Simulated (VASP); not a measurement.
Here is a VASP 6.6.1 calculation.

The input INCAR:

```
PREC = Accurate
ENCUT = 600
EDIFF = 1E-7
ISMEAR = 0
SIGMA = 0.1
LREAL = False
LASPH = True
NELM = 80
ALGO = Normal
ISIF = 3
LWAVE = False
LCHARG = False
GGA = PE
IBRION = 2
NSW = 100
EDIFFG = -0.01
```

KPOINTS

```
Automatic mesh
0
Gamma
  12 12 12
```

POSCAR

```
Os3Br
1.0
    3.9521838559      0.0000000000      0.0000000000
    0.0000000000      3.9521838559      0.0000000000
    0.0000000000      0.0000000000      3.9521838559
Os Br
3 1
Direct
    0.0000000000      0.5000000000      0.5000000000
    0.5000000000      0.0000000000      0.5000000000
    0.5000000000      0.5000000000      0.0000000000
    0.0000000000      0.0000000000      0.0000000000
```

Potentials or basis: VASP PAW PBE potentials, release 64 (Os, Br).

The run is started by

```bash
$ cat potpaw_PBE.64/Os/POTCAR potpaw_PBE.64/Br/POTCAR > POTCAR
$ mpirun -np 1 vasp_std > vasp.out
```

(1) Estimate the relaxed cell.

(2) What does it give for the band gap on the k mesh?

Answers

(1) a = 3.954 Å, b = 3.954 Å, c = 3.954 Å, α = 90.00°, β = 90.00°, γ = 90.00°.

(2) zero (an odd number of electrons rules out a gap without spin polarisation).

Caveat: spin-orbit coupling is left out, which moves the levels of the heavy elements.

Timing: the PBE cell relaxation behind this (4 atoms in its input) took 2.2 min on one MPI rank of Intel Xeon 6975P-C (Granite Rapids). The host was shared with other jobs.
